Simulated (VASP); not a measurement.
# K4Zn3BiF12 (a cell with a defect) in VASP: single point with PBEsol

Aim: the single point of K4Zn3BiF12 (a cell with a defect) with PBEsol.

All numbers are computed with VASP 6.6.1; they aren't measurements. Logs are shortened: lines on timing, memory, paths and dates and some standing lists are left out, and cuts for length are marked.

## 1. The cell of the first run

The cell holds a defect, 40 atoms: a = 8.105 Å, b = 8.105 Å, c = 8.105 Å, α = 90.00°, β = 90.00°, γ = 90.00°.

## 2. Single point, PBEsol

The input, INCAR:

```
SYSTEM = K4Zn3BiF12
  ALGO = Normal
  EDIFF = 1E-6
  ENCUT = 520
  GGA = PS
  GGA_COMPAT = .FALSE.
  ISIF = 2
  ISMEAR = -1
  ISYM = -1
  LASPH = .TRUE.
  LCHARG = .FALSE.
  LREAL = Auto
  LWAVE = .FALSE.
  NBANDS = 197
  NELM = 120
  PREC = Accurate
  SIGMA = 0.05
```

The input, KPOINTS:

```
explicit points
1
Reciprocal
  0.25000000   0.25000000   0.25000000 1
```

The input, POSCAR:

```
K4Zn3BiF12
1.0
    8.1045260000      0.0000000000      0.0000000000
    0.0000000000      8.1045260000      0.0000000000
    0.0000000000      0.0000000000      8.1045260000
K Bi Zn F
8 2 6 24
Direct
    0.9755670000      0.9835140000      0.9992510000
    0.0183670000      0.9782940000      0.5007540000
    0.9884450000      0.5424390000      0.0007620000
    0.9647810000      0.4895840000      0.5007990000
    0.5034850000      0.9579640000      0.0005540000
    0.5010670000      0.9877370000      0.5000820000
    0.5835570000      0.5000510000      0.0008320000
    0.4878290000      0.4994160000      0.4996740000
    0.2489020000      0.2566500000      0.2001820000
    0.2516160000      0.2577770000      0.7994210000
    0.2447310000      0.7427740000      0.2475510000
    0.2448140000      0.7428470000      0.7530040000
    0.7546780000      0.2405840000      0.2505540000
    0.7554350000      0.2405160000      0.7506810000
    0.7446710000      0.7474900000      0.2559030000
    0.7444290000      0.7472090000      0.7447700000
    0.3005500000      0.4587410000      0.0013090000
    0.2947230000      0.2324130000      0.4983000000
    0.2275900000      0.7760950000      0.0002570000
    0.2625190000      0.7488860000      0.5004150000
    0.8197810000      0.2598360000      0.0011750000
    0.7051180000      0.2533080000      0.5010320000
    0.7528230000      0.7561910000      0.0003720000
    0.7329450000      0.7398490000      0.5002810000
    0.9871880000      0.2149640000      0.2983970000
    0.9884760000      0.2153020000      0.7034870000
    0.9876110000      0.7828610000      0.2520510000
    0.9872710000      0.7827870000      0.7484490000
    0.5275740000      0.2381450000      0.1758600000
    0.5300160000      0.2357250000      0.8304840000
    0.4963870000      0.7116460000      0.2394390000
    0.4963630000      0.7113180000      0.7612880000
    0.2816620000      0.9820300000      0.2583740000
    0.2815970000      0.9821810000      0.7414630000
    0.1629690000      0.5210100000      0.2744210000
    0.1609570000      0.5215060000      0.7286160000
    0.7250580000      0.9921550000      0.2518930000
    0.7260080000      0.9919920000      0.7479870000
    0.7659860000      0.4961620000      0.2539840000
    0.7654300000      0.4958700000      0.7472700000
```

Potentials or basis: VASP PAW PBE potentials, release 64 (K_sv, Bi_d, Zn, F).

Launch:

```sh
> cat potpaw_PBE.64/K_sv/POTCAR potpaw_PBE.64/Bi_d/POTCAR potpaw_PBE.64/Zn/POTCAR potpaw_PBE.64/F/POTCAR > POTCAR
> mpirun -np 1 vasp_std > vasp.out
```

OUTCAR:

```text
SYSTEM = K4Zn3BiF12
   EDIFF = 1E-6
   ENCUT = 520
   GGA = PS
   ISIF = 2
   ISMEAR = -1
   ISYM = -1
   LASPH = .TRUE.
   LREAL = Auto
   NELM = 120
   PREC = Accurate

 ion  position               nearest neighbor table
   1  0.976  0.984  0.999-  21 2.57  23 2.58  28 2.61  27 2.62  19 2.65  16 3.38  15 3.39  14 3.40
                            13 3.42   9 3.53  10 3.55   3 3.58
   2  0.018  0.978  0.501-  25 2.54  26 2.54  28 2.57  27 2.58  20 2.72  12 3.34  11 3.35   9 3.81
                            10 3.82
   3  0.988  0.542  0.001-  23 2.58  36 2.62  17 2.62  35 2.64  21 2.67  19 2.71  39 2.76  40 2.76
                            27 2.82  28 2.82   7 3.30  15 3.31  11 3.31  16 3.31  12 3.31   9 3.53
   4  0.965  0.490  0.501-  36 2.45  35 2.45  39 2.57  40 2.57  24 2.76  26 2.77  25 2.77  22 2.85
                            14 3.32  13 3.33  16 3.39  15 3.39  10 3.85   9 3.85
   5  0.503  0.958  0.001-  23 2.60  30 2.65  19 2.68  29 2.69  37 2.73  38 2.74  33 2.76  34 2.77
                            31 2.78  32 2.79  15 3.32  16 3.32  11 3.38  12 3.39  10 3.57   9 3.57
   6  0.501  0.988  0.500-  18 2.59  34 2.64  33 2.65  37 2.71  38 2.71  22 2.71  20 2.74  24 2.75
                            15 3.41  16 3.41  10 3.84   9 3.85
   7  0.584  0.500  0.001-  17 2.32  23 2.49  39 2.53  40 2.53  30 2.59  29 2.59  31 2.68  32 2.68
                            21 2.73  15 3.16  16 3.17  13 3.23  14 3.24   3 3.30  10 3.71   9 3.72
   8  0.488  0.499  0.500-  22 2.66  18 2.67  31 2.72  20 2.72  32 2.73  24 2.78  10 3.66   9 3.68

   9  0.249  0.257  0.200-  29 2.27  33 2.29  25 2.29  35 2.33  17 2.34  18 2.45  10 3.25   3 3.53
                             1 3.53   5 3.57   8 3.68   7 3.72   2 3.81   4 3.85   6 3.85
  10  0.252  0.258  0.799-  30 2.28  34 2.30  26 2.30  36 2.33  17 2.34  18 2.47   9 3.25   3 3.54
                             1 3.55   5 3.57   8 3.66   7 3.71   2 3.82   6 3.84   4 3.85
  11  0.245  0.743  0.248-  35 1.93  33 1.96  19 2.03  20 2.06  31 2.06  27 2.11   3 3.31   2 3.35
                             5 3.38
  12  0.245  0.743  0.753-  36 1.93  34 1.96  19 2.03  20 2.05  32 2.06  28 2.11   3 3.31   2 3.34
                             5 3.39
  13  0.755  0.241  0.251-  25 1.94  29 1.94  37 2.03  22 2.07  39 2.07  21 2.09   7 3.23   4 3.33
                             1 3.42
  14  0.755  0.241  0.751-  26 1.94  30 1.94  38 2.03  22 2.07  40 2.07  21 2.10   7 3.24   4 3.32
                             1 3.40
  15  0.745  0.747  0.256-  24 1.98  37 1.99  27 1.99  31 2.04  39 2.04  23 2.07   7 3.16   3 3.31
                             5 3.32   1 3.39   4 3.39   6 3.41
  16  0.744  0.747  0.745-  24 1.98  28 1.99  38 1.99  32 2.04  40 2.04  23 2.07   7 3.17   3 3.31
                             5 3.32   1 3.38   4 3.39   6 3.41
  17  0.301  0.459  0.001-   7 2.32   9 2.34  10 2.34   3 2.62
  18  0.295  0.232  0.498-   9 2.45  10 2.47   6 2.59   8 2.67
  19  0.228  0.776  0.000-  12 2.03  11 2.03   1 2.65   5 2.68   3 2.71
  20  0.263  0.749  0.500-  12 2.05  11 2.06   2 2.72   8 2.72   6 2.74
  21  0.820  0.260  0.001-  13 2.09  14 2.10   1 2.57   3 2.67   7 2.73
  22  0.705  0.253  0.501-  14 2.07  13 2.07   8 2.66   6 2.71   4 2.85
  23  0.753  0.756  0.000-  15 2.07  16 2.07   7 2.49   3 2.58   1 2.58   5 2.60
[... 166 lines left out ...]
   IALGO  =     38    algorithm
   IMIX   =      4    mixing-type and parameters
     AMIX     =   0.40;   BMIX     =  1.00
     AMIX_MAG =   1.60;   BMIX_MAG =  1.00
  volume/ion in A,a.u.               =      13.31        89.81
  Fermi-wavevector in a.u.,A,eV,Ry     =   1.412611  2.669448 27.150015  1.995470
  Thomas-Fermi vector in A             =   2.534342
   LORBIT       =      0    0 simple, 1 ext, 2 COOP (PROOUT), +10 PAW based schemes
   GGA     = PS    functional components
   LHFCALC =     F    Hartree Fock is set to
   AEXX    =    0.0000 exact exchange contribution
   IVDW    =     0    specifies the selected vdW correction
   LEPSILON=     F    determine dielectric tensor
   LRPA    =     F    only Hartree local field effects (RPA)
 non-spin polarized calculation
  energy-cutoff  :      520.00
  volume of cell :      532.33
 maximum number of plane-waves:     14330
 NGX is ok and might be reduce to    60

 number of electron     341.9999994 magnetization

 Free energy of the ion-electron system (eV)
  ---------------------------------------------------
  ext. energy  EPLUGINS =         0.00000000
  ---------------------------------------------------
  free energy    TOTEN  =      -170.75080427 eV

  energy without entropy =     -170.75080400  energy(sigma->0) =     -170.75080413

 E-fermi :   3.7733     XC(G=0): -10.3731

 val. band max:        2.9547142125   @ k =   0.2500   0.2500   0.2500
 cond. band min:       4.5919590672   @ k =   0.2500   0.2500   0.2500
 fundamental gap:      1.6372448548
 Fermi energy:         3.7733073778

 k-point     1 :       0.2500    0.2500    0.2500
  band No.  band energies     occupation
      1     -26.8687      2.00000
      2     -26.7238      2.00000
      3     -26.6655      2.00000
      4     -26.6029      2.00000
      5     -26.4994      2.00000
      6     -26.4227      2.00000
[... 175 lines left out ...]
    182       8.0033      0.00000
    183       8.6555      0.00000
 [bands above 183 left out]

------------------------ aborting loop because EDIFF is reached ----------------------------------------

  FORCE on cell =-STRESS in cart. coord.  units (eV):
  Direction    XX          YY          ZZ          XY          YZ          ZX
  --------------------------------------------------------------------------------------
  -------------------------------------------------------------------------------------
  Total       23.3932947     23.7769568     17.5978410     -4.0032259      0.0379251      0.0200231
  in kB       70.4075311     71.5622509     52.9647728    -12.0486343      0.1141443      0.0602642
  external PRESSURE =      64.9781849 kB  Pullay stress =       0.0000000 kB

 VOLUME and BASIS-vectors are now :
 -----------------------------------------------------------------------------
  energy-cutoff  :      520.00
  volume of cell :      532.33
      direct lattice vectors                 reciprocal lattice vectors
     8.104526000  0.000000000  0.000000000     0.123387845  0.000000000  0.000000000
     0.000000000  8.104526000  0.000000000     0.000000000  0.123387845  0.000000000
     0.000000000  0.000000000  8.104526000     0.000000000  0.000000000  0.123387845

 POSITION                                       TOTAL-FORCE (eV/Angst)
 -----------------------------------------------------------------------------------
      7.90651      7.97091      8.09846         0.012679      0.014909     -0.001668
      0.14886      7.92861      4.05837        -0.002594     -0.008275      0.001311
      8.01088      4.39621      0.00618         0.002251     -0.008592     -0.001658
      7.81909      3.96785      4.05874         0.001208      0.004666     -0.003330
      4.08051      7.76384      0.00449        -0.007841      0.006586     -0.003102
      4.06091      8.00514      4.05293         0.006644      0.009140      0.002240
[... 32 lines left out ...]
      6.20795      4.02116      2.05842         0.003988     -0.009438      0.008187
      6.20345      4.01879      6.05627         0.001841     -0.012293     -0.006254
 -----------------------------------------------------------------------------------
    total drift:                                0.029923      0.017762      0.004368

  FREE ENERGIE OF THE ION-ELECTRON SYSTEM (eV)
  ---------------------------------------------------
  free  energy   TOTEN  =      -170.7508042689 eV

  energy  without entropy=     -170.7508039993  energy(sigma->0) =     -170.75080413
```

OSZICAR:

```text
N       E                     dE             d eps       ncg     rms          rms(c)
DAV:   1     0.532287192038E+04    0.53229E+04   -0.16072E+05   394   0.208E+03
DAV:   2     0.811802638002E+03   -0.45111E+04   -0.43574E+04   410   0.617E+02
DAV:   3    -0.111063302120E+03   -0.92287E+03   -0.90403E+03   423   0.270E+02
[... 13 lines left out ...]
DAV:  17    -0.170750804656E+03   -0.55436E-05   -0.10950E-04   468   0.525E-02    0.191E-02
DAV:  18    -0.170750804980E+03   -0.32481E-06   -0.27518E-05   540   0.336E-02    0.143E-02
DAV:  19    -0.170750805391E+03   -0.41060E-06   -0.12243E-05   492   0.367E-02    0.111E-02
DAV:  20    -0.170750804016E+03    0.13753E-05   -0.88705E-06   484   0.278E-02    0.549E-03
DAV:  21    -0.170750804269E+03   -0.25316E-06   -0.40977E-06   340   0.107E-02
   1 F= -.17075080E+03 E0= -.17075080E+03  d E =-.269637E-06
```

Run time: 3.6 min. Hardware: 1 thread of Intel Xeon Platinum 8488C (Sapphire Rapids), shared host; peak memory 0.53 GiB.

What came out:

| Item | Value |
| --- | --- |
| Free energy | -170.7508 eV |
| Pressure | 6.5 GPa |
| Largest force | 0.075 eV/Å |
| Band gap on the k mesh | 1.64 eV |

Forces on the atoms (eV/Å):
```
K    0.013  0.015 -0.002
K   -0.003 -0.008  0.001
K    0.002 -0.009 -0.002
K    0.001  0.005 -0.003
K   -0.008  0.007 -0.003
K    0.007  0.009  0.002
K    0.004  0.002 -0.003
K    0.006 -0.006  0.001
Bi  -0.012 -0.007  0.003
Bi  -0.011 -0.004  0.003
Zn   0.008 -0.004 -0.004
Zn   0.008 -0.001  0.003
Zn  -0.005  0.011  0.006
Zn  -0.001  0.013 -0.004
Zn  -0.015 -0.015 -0.014
Zn  -0.014 -0.015  0.014
F   -0.018  0.037  0.007
F   -0.007  0.005 -0.006
F   -0.005  0.012  0.002
F    0.003  0.000 -0.004
F    0.008  0.007 -0.004
F   -0.008  0.001  0.000
F    0.006  0.011  0.000
F   -0.006 -0.006  0.000
F    0.067  0.000  0.014
F    0.066 -0.003 -0.012
F    0.034  0.005 -0.002
F    0.032  0.004  0.005
F   -0.056 -0.008 -0.014
F   -0.063 -0.004  0.013
F   -0.008 -0.007 -0.001
F   -0.009 -0.009  0.001
F    0.009  0.055  0.003
F    0.006  0.048 -0.002
F   -0.010 -0.075  0.001
F   -0.014 -0.069 -0.003
F   -0.006  0.013 -0.003
F   -0.005  0.014  0.003
F    0.004 -0.009  0.008
F    0.002 -0.012 -0.006
```

Stress tensor (GPa, compression positive):
```
 7.04 -1.20  0.01
-1.20  7.16  0.01
 0.01  0.01  5.30
```

Levels at points of the mesh, in eV from the valence-band top:
```
           k point  band 169  band 170  band 171  band 172  band 173  band 174
(0.25, 0.25, 0.25)     -3.33     -3.12      0.00      1.64      1.98      2.18
```

Caveat: the PAW data sets were made with another functional, which shifts forces and pressure a little; spin-orbit coupling is left out, which moves the levels of the heavy elements.
